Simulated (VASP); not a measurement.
Write the native input for VASP 6.6.1 that does the following.

```yaml
Task: single point
Functional: LDA
Potentials_or_basis: VASP PAW LDA potentials, release 64 (Pb_d, S)
Cutoff: 520 eV
k_mesh: 6 × 6 × 4
Occupations: methfessel-paxton, width 0.1 eV
Spin: no spin polarisation
Dipole_correction: no
Further_INCAR_settings: ALGO = Normal; EDIFF = 1e-06; NBANDS = 28
```

The structure of PbS lies in POSCAR:

```
PbS
1.0
    2.0799500000     -5.9913000000      0.0000000000
    2.0799500000      5.9913000000      0.0000000000
    0.0000000000      0.0000000000      4.2793200000
Pb S
2 2
Direct
    0.8694400000      0.1305600000      0.7500000000
    0.1305600000      0.8694400000      0.2500000000
    0.6452000000      0.3548000000      0.7500000000
    0.3548000000      0.6452000000      0.2500000000
```

One way to write it, as run:

INCAR

```
PREC = Accurate ; ENCUT = 520
EDIFF = 1E-6 ; ISMEAR = 1
SIGMA = 0.1 ; LREAL = False
LASPH = True ; NELM = 100
ALGO = Normal ; ISIF = 2
LWAVE = False ; LCHARG = False
NBANDS = 28
```

KPOINTS

```
regular mesh
0
Gamma
  6 6 4
```

Potentials or basis: VASP PAW LDA potentials, release 64 (Pb_d, S).

Launch:

```bash
$ cat potpaw_LDA.64/Pb_d/POTCAR potpaw_LDA.64/S/POTCAR > POTCAR
$ mpirun -np 1 vasp_std > vasp.out
```

Results of the run:

The pressure is -3.5 GPa, the largest force is 0.109 eV/Å and the band gap on the k mesh is 1.15 eV (least direct gap 1.50 eV).

Caveat: the cell stands under tension; spin-orbit coupling is left out, which moves the levels of the heavy elements.

Wall time 59 s on 1 thread of Intel(R) Xeon(R) Platinum 8488C (Sapphire Rapids) (shared host), peak memory 0.26 GiB.
